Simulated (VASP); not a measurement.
# BP (R3m) in VASP: notebook, part 2 of 2

VASP 6.6.1. Earlier steps stand in the parts before.

### Step 3. Single point, r2SCAN (epitaxial 111 strain +2.0%)

Input file POSCAR:

```
BP
1.0
   -0.0352077424      2.2784742399      2.2784742399
    2.2784742399     -0.0352077424      2.2784742399
    2.2784742399      2.2784742399     -0.0352077424
B P
1 1
Direct
   -0.0005382679     -0.0005382679     -0.0005382679
    0.2505382679      0.2505382679      0.2505382679
```

Input file INCAR.step1:

```
SYSTEM = BP
PREC = Accurate ; ENCUT = 520
ISMEAR = 0 ; SIGMA = 0.01
LREAL = .False. ; LASPH = .True.
NELM = 60 ; NBANDS = 11
GGA = PE ; ALGO = Normal
EDIFF = 1E-4 ; LWAVE = .True.
LCHARG = .False.
```

Input file INCAR.step2:

```
SYSTEM = BP
PREC = Accurate ; ENCUT = 520
EDIFF = 1E-6 ; ISMEAR = 0
SIGMA = 0.01 ; LREAL = .False.
LASPH = .True. ; NELM = 60
ALGO = Normal ; ISIF = 2
LWAVE = .False. ; LCHARG = .False.
METAGGA = R2SCAN ; LMIXTAU = .True.
NBANDS = 11 ; ISTART = 1
```

Input file KPOINTS:

```
regular mesh
0
Gamma
  10 10 10
  0 0 0
```

Potentials or basis: VASP PAW PBE potentials, release 64 (B, P).

Run with:

```sh
$ cat potpaw_PBE.64/B/POTCAR potpaw_PBE.64/P/POTCAR > POTCAR
$ cp INCAR.step1 INCAR
$ mpirun -np 1 vasp_std > vasp.out
$ cp INCAR.step2 INCAR
$ mpirun -np 1 vasp_std > vasp.out
```

OUTCAR:

```text
SYSTEM = BP
   PREC = Accurate
   ENCUT = 520
   EDIFF = 1E-6
   ISMEAR = 0
   LREAL = .False.
   LASPH = .True.
   NELM = 60
   ISIF = 2
   METAGGA = R2SCAN
   ISTART = 1

 ion  position               nearest neighbor table
   1  0.999  0.999  0.999-   2 1.97   2 2.00   2 2.00   2 2.00
   2  0.251  0.251  0.251-   1 1.97   1 2.00   1 2.00   1 2.00

  LATTYP: Found a trigonal (rhomboedric) cell.
 ALAT       =     3.2224415137
 COS(alpha) =     0.4844898252

  Lattice vectors:

 A1 = (  -0.0352077424,   2.2784742399,   2.2784742399)
 A2 = (   2.2784742399,  -0.0352077424,   2.2784742399)
 A3 = (   2.2784742399,   2.2784742399,  -0.0352077424)

Analysis of symmetry for initial positions (statically):
=====================================================================
 Subroutine PRICEL returns:
 Original cell was already a primitive cell.

 Routine SETGRP: Setting up the symmetry group for a
 trigonal (rhombohedral) supercell.

 Subroutine GETGRP returns: Found  6 space group operations
 (whereof  6 operations were pure point group operations)
 out of a pool of 12 trial point group operations.

The static configuration has the point symmetry C_3v.

[... 171 lines left out ...]
      3       6.9188      2.00000
      4       7.0765      2.00000
      5      10.4314      0.00000
      6      10.4314      0.00000
      7      10.7926      0.00000
      8      14.4609      0.00000
      9      19.1262      0.00000
     10      19.5271      0.00000
     11      19.5271      0.00000
[... 309 lines left out ...]
 k-point    24 :       0.4000    0.3000   -0.0000
  band No.  band energies     occupation
      1      -5.9676      2.00000
      2       0.5047      2.00000
      3       2.7828      2.00000
      4       3.4959      2.00000
      5       9.0840      0.00000
      6      10.8573      0.00000
      7      16.7679      0.00000
      8      16.9836      0.00000
      9      21.5592      0.00000
     10      22.8348      0.00000
     11      24.5939      0.00000

 [... further k-points ...]

------------------------ aborting loop because EDIFF is reached ----------------------------------------

  FORCE on cell =-STRESS in cart. coord.  units (eV):
  Direction    XX          YY          ZZ          XY          YZ          ZX
  --------------------------------------------------------------------------------------
  -------------------------------------------------------------------------------------
  Total       -0.9307516     -0.9307516     -0.9307516      0.4280917      0.4280917      0.4280917
  in kB      -61.6071877    -61.6071877    -61.6071877     28.3357268     28.3357268     28.3357268
  external PRESSURE =     -61.6071877 kB  Pullay stress =       0.0000000 kB

 VOLUME and BASIS-vectors are now :
 -----------------------------------------------------------------------------
  energy-cutoff  :      520.00
  volume of cell :       24.21
      direct lattice vectors                 reciprocal lattice vectors
    -0.035207742  2.278474240  2.278474240    -0.214423089  0.217788428  0.217788428
     2.278474240 -0.035207742  2.278474240     0.217788428 -0.214423089  0.217788428
     2.278474240  2.278474240 -0.035207742     0.217788428  0.217788428 -0.214423089

 POSITION                                       TOTAL-FORCE (eV/Angst)
 -----------------------------------------------------------------------------------
      4.51931      4.51931      4.51931         0.001072      0.001072      0.001072
      1.13287      1.13287      1.13287        -0.001072     -0.001072     -0.001072
 -----------------------------------------------------------------------------------
    total drift:                               -0.000058     -0.000058     -0.000058

  FREE ENERGIE OF THE ION-ELECTRON SYSTEM (eV)
  ---------------------------------------------------
  free  energy   TOTEN  =       -17.2833952191 eV

  energy  without entropy=      -17.2833952191  energy(sigma->0) =      -17.28339522
```

OUTCAR.step1:

```text
SYSTEM = BP
   PREC = Accurate
   ENCUT = 520
   ISMEAR = 0
   LREAL = .False.
   LASPH = .True.
[... 558 lines left out ...]
      4.51931      4.51931      4.51931        -0.009903     -0.009903     -0.009903
      1.13287      1.13287      1.13287         0.009903      0.009903      0.009903
 -----------------------------------------------------------------------------------
    total drift:                                0.000195      0.000195      0.000195

  FREE ENERGIE OF THE ION-ELECTRON SYSTEM (eV)
  ---------------------------------------------------
  free  energy   TOTEN  =       -12.9113795321 eV

  energy  without entropy=      -12.9113795321  energy(sigma->0) =      -12.91137953
```

It took 99 s on 1 thread of Intel Xeon 8259CL, shared host; peak memory 0.16 GiB.

Results:

```yaml
Free_energy: -17.2834 eV
Pressure: -6.2 GPa
Band_gap_on_the_k_mesh: 1.37 eV (least direct gap 3.35 eV)
```

Stress tensor (GPa, compression positive):
```
-6.16  2.83  2.83
 2.83 -6.16  2.83
 2.83  2.83 -6.16
```

Caveat: the cell differs from its parent crystal (epitaxial 111 strain +2.0%); the cell stands under tension; the PAW data sets were made with another functional, which shifts forces and pressure a little. A k mesh can miss the band edges.

### Step 4. Single point, r2SCAN (epitaxial 111 strain +3.0%)

Input file POSCAR:

```
BP
1.0
   -0.0529273656      2.2834377734      2.2834377734
    2.2834377734     -0.0529273656      2.2834377734
    2.2834377734      2.2834377734     -0.0529273656
B P
1 1
Direct
   -0.0007681700     -0.0007681700     -0.0007681700
    0.2507681700      0.2507681700      0.2507681700
```

Input file INCAR.step1:

```
SYSTEM = BP
ALGO = Normal
EDIFF = 1E-4
ENCUT = 520
GGA = PE
ISMEAR = 0
LASPH = .TRUE.
LCHARG = .FALSE.
LREAL = .FALSE.
LWAVE = .TRUE.
NBANDS = 11
NELM = 100
PREC = Accurate
SIGMA = 0.01
```

Input file INCAR.step2:

```
SYSTEM = BP
ALGO = Normal
EDIFF = 1E-6
ENCUT = 520
ISIF = 2
ISMEAR = 0
ISTART = 1
LASPH = .TRUE.
LCHARG = .TRUE.
LELF = .TRUE.
LMIXTAU = .TRUE.
LREAL = .FALSE.
LVHAR = .TRUE.
LWAVE = .FALSE.
METAGGA = R2SCAN
NBANDS = 11
NELM = 100
PREC = Accurate
SIGMA = 0.01
```

Input file KPOINTS:

```
k-points
0
G
  10 10 10
  0 0 0
```

Potentials or basis: VASP PAW PBE potentials, release 64 (B, P).

Run with:

```sh
$ cat potpaw_PBE.64/B/POTCAR potpaw_PBE.64/P/POTCAR > POTCAR
$ cp INCAR.step1 INCAR
$ mpirun -np 1 vasp_std > vasp.out
$ cp INCAR.step2 INCAR
$ mpirun -np 1 vasp_std > vasp.out
```

OUTCAR:

```text
SYSTEM = BP
   EDIFF = 1E-6
   ENCUT = 520
   ISIF = 2
   ISMEAR = 0
   ISTART = 1
   LASPH = .TRUE.
   LREAL = .FALSE.
   METAGGA = R2SCAN
   NELM = 100
   PREC = Accurate

 ion  position               nearest neighbor table
   1  0.999  0.999  0.999-   2 1.97   2 2.01   2 2.01   2 2.01
   2  0.251  0.251  0.251-   1 1.97   1 2.01   1 2.01   1 2.01

  LATTYP: Found a trigonal (rhomboedric) cell.
 ALAT       =     3.2297023758
 COS(alpha) =     0.4766931387

  Lattice vectors:

 A1 = (  -0.0529273656,   2.2834377734,   2.2834377734)
 A2 = (   2.2834377734,  -0.0529273656,   2.2834377734)
 A3 = (   2.2834377734,   2.2834377734,  -0.0529273656)

Analysis of symmetry for initial positions (statically):
=====================================================================
 Subroutine PRICEL returns:
 Original cell was already a primitive cell.

 Routine SETGRP: Setting up the symmetry group for a
 trigonal (rhombohedral) supercell.

 Subroutine GETGRP returns: Found  6 space group operations
 (whereof  6 operations were pure point group operations)
 out of a pool of 12 trial point group operations.

The static configuration has the point symmetry C_3v.

[... 171 lines left out ...]
      3       6.6950      2.00000
      4       6.9043      2.00000
      5      10.1405      0.00000
      6      10.1405      0.00000
      7      10.6426      0.00000
      8      14.0352      0.00000
      9      18.8078      0.00000
     10      19.2803      0.00000
     11      19.2803      0.00000
[... 309 lines left out ...]
 k-point    24 :       0.4000    0.3000   -0.0000
  band No.  band energies     occupation
      1      -6.0636      2.00000
      2       0.3285      2.00000
      3       2.6147      2.00000
      4       3.4050      2.00000
      5       8.9038      0.00000
      6      10.6327      0.00000
      7      16.3820      0.00000
      8      16.6990      0.00000
      9      21.1219      0.00000
     10      22.5551      0.00000
     11      24.1252      0.00000

 [... further k-points ...]

------------------------ aborting loop because EDIFF is reached ----------------------------------------

  FORCE on cell =-STRESS in cart. coord.  units (eV):
  Direction    XX          YY          ZZ          XY          YZ          ZX
  --------------------------------------------------------------------------------------
  -------------------------------------------------------------------------------------
  Total       -1.3205158     -1.3205158     -1.3205158      0.6290460      0.6290460      0.6290460
  in kB      -85.8650034    -85.8650034    -85.8650034     40.9029832     40.9029832     40.9029832
  external PRESSURE =     -85.8650034 kB  Pullay stress =       0.0000000 kB

 VOLUME and BASIS-vectors are now :
 -----------------------------------------------------------------------------
  energy-cutoff  :      520.00
  volume of cell :       24.64
      direct lattice vectors                 reciprocal lattice vectors
    -0.052927366  2.283437773  2.283437773    -0.211498342  0.216516947  0.216516947
     2.283437773 -0.052927366  2.283437773     0.216516947 -0.211498342  0.216516947
     2.283437773  2.283437773 -0.052927366     0.216516947  0.216516947 -0.211498342

 POSITION                                       TOTAL-FORCE (eV/Angst)
 -----------------------------------------------------------------------------------
      4.51048      4.51048      4.51048         0.001493      0.001493      0.001493
      1.13195      1.13195      1.13195        -0.001493     -0.001493     -0.001493
 -----------------------------------------------------------------------------------
    total drift:                               -0.000089     -0.000089     -0.000089

  FREE ENERGIE OF THE ION-ELECTRON SYSTEM (eV)
  ---------------------------------------------------
  free  energy   TOTEN  =       -17.2514833938 eV

  energy  without entropy=      -17.2514833938  energy(sigma->0) =      -17.25148339
```

OUTCAR.step1:

```text
SYSTEM = BP
   EDIFF = 1E-4
   ENCUT = 520
   GGA = PE
   ISMEAR = 0
   LASPH = .TRUE.
   LREAL = .FALSE.
[... 557 lines left out ...]
      4.51048      4.51048      4.51048        -0.014549     -0.014549     -0.014549
      1.13195      1.13195      1.13195         0.014549      0.014549      0.014549
 -----------------------------------------------------------------------------------
    total drift:                                0.000278      0.000278      0.000278

  FREE ENERGIE OF THE ION-ELECTRON SYSTEM (eV)
  ---------------------------------------------------
  free  energy   TOTEN  =       -12.8844443802 eV

  energy  without entropy=      -12.8844443802  energy(sigma->0) =      -12.88444438
```

Run time: 75 s. Hardware: 1 thread of Intel Xeon 8259CL, shared host; peak memory 0.16 GiB.

What came out:

- Free energy: -17.2515 eV
- Pressure: -8.6 GPa
- Band gap on the k mesh: 1.34 eV (least direct gap 3.24 eV)

Forces in eV/Å, atoms in the order of the input:
```
B    0.001  0.001  0.001
P   -0.001 -0.001 -0.001
```

Caveat: the cell differs from its parent crystal (epitaxial 111 strain +3.0%); the cell stands under tension; the PAW data sets were made with another functional, which shifts forces and pressure a little. A k mesh can miss the band edges.

### Step 5. Single point, r2SCAN (epitaxial 111 strain +4.0%)

Input file POSCAR:

```
BP
1.0
   -0.0703277357      2.2887205599      2.2887205599
    2.2887205599     -0.0703277357      2.2887205599
    2.2887205599      2.2887205599     -0.0703277357
B P
1 1
Direct
   -0.0009668948     -0.0009668948     -0.0009668948
    0.2509668948      0.2509668948      0.2509668948
```

Input file INCAR.step1:

```
PREC = Accurate
ENCUT = 520
ISMEAR = 0
SIGMA = 0.01
LREAL = F
LASPH = T
NELM = 80
NBANDS = 11
GGA = PE
ALGO = Normal
EDIFF = 1E-4
LWAVE = T
LCHARG = F
```

Input file INCAR.step2:

```
PREC = Accurate
ENCUT = 520
EDIFF = 1E-7
ISMEAR = 0
SIGMA = 0.01
LREAL = F
LASPH = T
NELM = 80
ALGO = Normal
ISIF = 2
LWAVE = F
LCHARG = F
METAGGA = R2SCAN
LMIXTAU = T
NBANDS = 11
ISTART = 1
```

Input file KPOINTS:

```
regular mesh
0
Gamma
  10 10 10
```

Run with:

```sh
$ cat potpaw_PBE.64/B/POTCAR potpaw_PBE.64/P/POTCAR > POTCAR
$ cp INCAR.step1 INCAR
$ mpirun -np 1 vasp_std > vasp.out
$ cp INCAR.step2 INCAR
$ mpirun -np 1 vasp_std > vasp.out
```

Run time: 77 s. Hardware: 1 thread of Intel Xeon 8259CL, shared host; peak memory 0.16 GiB.

Results (log left out):

* Free energy: -17.2088 eV
* Pressure: -10.8 GPa
* Largest force: 0.003 eV/Å
* Band gap on the k mesh: 1.31 eV (least direct gap 3.13 eV)

Forces in eV/Å, atoms in the order of the input:
```
B    0.002  0.002  0.002
P   -0.002 -0.002 -0.002
```

Stress tensor (GPa, compression positive):
```
-10.81   5.21   5.21
  5.21 -10.81   5.21
  5.21   5.21 -10.81
```

Levels at points of the mesh, in eV from the valence-band top:
| k point | band 2 | band 3 | band 4 | band 5 | band 6 | band 7 |
| --- | --- | --- | --- | --- | --- | --- |
| (0.00, 0.00, 0.00) | -0.24 | -0.24 | 0.00 | 3.13 | 3.13 | 3.74 |
| (0.50, 0.00, 0.00) | -9.15 | -1.85 | -1.79 | 3.71 | 4.67 | 5.20 |
| (0.50, 0.50, 0.00) | -8.91 | -4.47 | -3.98 | 1.32 | 2.03 | 11.97 |
| (0.50, 0.50, 0.50) | -9.13 | -2.23 | -2.23 | 2.91 | 4.59 | 4.59 |

Caveat: the cell differs from its parent crystal (epitaxial 111 strain +4.0%); the cell stands under tension; the PAW data sets were made with another functional, which shifts forces and pressure a little. A k mesh can miss the band edges.

### Step 6. The runs side by side

```csv
cell,gap on the mesh (eV),pressure (GPa)
"a = 3.215 Å, angles 60.5°, 2 atoms",1.41,-3.5
"a = 3.222 Å, angles 61.0°, 2 atoms",1.37,-6.2
"a = 3.230 Å, angles 61.5°, 2 atoms",1.34,-8.6
"a = 3.238 Å, angles 62.0°, 2 atoms",1.31,-10.8
```

Alike in all rows: task single point; level r2SCAN; potentials or basis VASP PAW PBE potentials, release 64 (B, P); no spin polarisation; k mesh 10 × 10 × 10; cutoff (eV) 520; smearing gaussian 0.01 eV.

Caveats: the cell stands under tension; the PAW data sets were made with another functional, which shifts forces and pressure a little.

Absolute energies hang on the potentials; compare differences alone.
